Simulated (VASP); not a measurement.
Input of a VASP 6.6.1 run:

The input POSCAR:

```
Zn2C
1.0
    0.0221703616      2.5779490272      2.5779490272
    2.5779490272      0.0221703616      2.5779490272
    2.6001193888      2.6001193888      0.0000000000
C Zn
1 2
Direct
    0.0000000000      0.0000000000      0.0000000000
    0.2500000000      0.2500000000      0.2500000000
    0.7500000000      0.7500000000      0.7500000000
```

INCAR.step1

```
ALGO = Normal
EDIFF = 1E-5
ENCUT = 660
GGA = PE
GGA_COMPAT = False
ISMEAR = -1
LASPH = True
LCHARG = False
LREAL = False
LWAVE = True
NBANDS = 21
NELM = 120
PREC = Accurate
SIGMA = 0.02
```

The input INCAR.step2:

```
ALGO = Normal
EDIFF = 1E-6
ENCUT = 660
GGA_COMPAT = False
ISIF = 2
ISMEAR = -1
ISTART = 1
LASPH = True
LCHARG = True
LELF = True
LMIXTAU = True
LREAL = False
LVHAR = True
LWAVE = False
METAGGA = R2SCAN
NBANDS = 21
NELM = 120
PREC = Accurate
SIGMA = 0.02
```

File KPOINTS:

```
k-points
0
Gamma
  8 8 8
```

Potentials or basis: VASP PAW PBE potentials, release 64 (C, Zn).

Command:

```console
$ cat potpaw_PBE.64/C/POTCAR potpaw_PBE.64/Zn/POTCAR > POTCAR
$ cp INCAR.step1 INCAR
$ mpirun -np 1 vasp_std > vasp.out
$ cp INCAR.step2 INCAR
$ mpirun -np 1 vasp_std > vasp.out
```

Problem. Estimate the band gap on the k mesh.

Solution. 0.10 eV.

Problem. What does it give for the largest force?

Solution. 0.005 eV/Å.

Problem. What does it give for the pressure?

Solution. 0.5 GPa.

Forces in eV/Å, atoms in the order of the input:
```
C    0.000  0.000  0.000
Zn   0.000  0.000  0.005
Zn   0.000  0.000 -0.005
```

Caveat: the cell differs from its parent crystal (shear xy strain +1.7%); the structure was generated, so it needn't be the stable form of Zn2C; the PAW data sets were made with another functional, which shifts forces and pressure a little.

Cost: the r2SCAN single point behind this (3 atoms in its input) took 3.9 min of wall time on one MPI rank of Intel Xeon 8259CL. The host was shared, so the time is rough.
